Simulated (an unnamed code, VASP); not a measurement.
# Two plane-wave programs on GaSn4S3

```xyz
8
Lattice="5.8139 0.0000 0.0000 0.0000 5.8139 0.0000 0.0000 0.0000 5.8139" Properties=species:S:1:pos:R:3 pbc="T T T"
Ga    2.9070    2.9070    2.9070
Sn    2.9070    0.0000    0.0000
Sn    0.0000    2.9070    0.0000
Sn    0.0000    0.0000    2.9070
Sn    0.0000    0.0000    0.0000
S     0.0000    2.9070    2.9070
S     2.9070    0.0000    2.9070
S     2.9070    2.9070    0.0000
```

Alike in both runs: functional PBE; k mesh 6 × 6 × 6; occupations gaussian, width 0.1 eV; no spin polarisation.

The unnamed code relaxed the structure, and its values are those at the end. VASP's run is a single point on that final structure, the one shown.

```csv
,VASP,unnamed code
version,VASP 6.6.1,unnamed code
potentials or method,"VASP PAW PBE potentials, release 64 (Ga_d, Sn_d, S)","scalar-relativistic, plane waves, PAW"
plane-wave cutoff (eV),520,420
valence electrons in the cell,87,87
```

```csv
,VASP,unnamed code,unnamed code less VASP
gap on the k mesh at the Fermi level (eV),none,none,-
pressure (GPa),0.0,0.0,+0.05
```

A gap of «none» marks a metal or a gap that the smearing closes. The functional is the same, so the differences come from potentials, cutoffs and numerics.

Run times:

|  | unnamed code | VASP |
| --- | --- | --- |
| wall time | 42 s | not given |
| run on | 1 thread | 1 core |
| processor | Intel Xeon 6975P-C (Granite Rapids) | Intel Xeon 8259CL |
| launch command | `dft run input.yaml --threads 1 --pin off --max-ram 2560MiB --backend cpu --events-out ev --progress --plain --runs-dir out` | `mpirun -np 1 vasp_std > vasp.out` |

Each run was timed once on a shared host, so it is rough. The unnamed code's time covers its whole relaxation, of 4 steps. The unnamed code was a development build. These times show the scale of the cost.
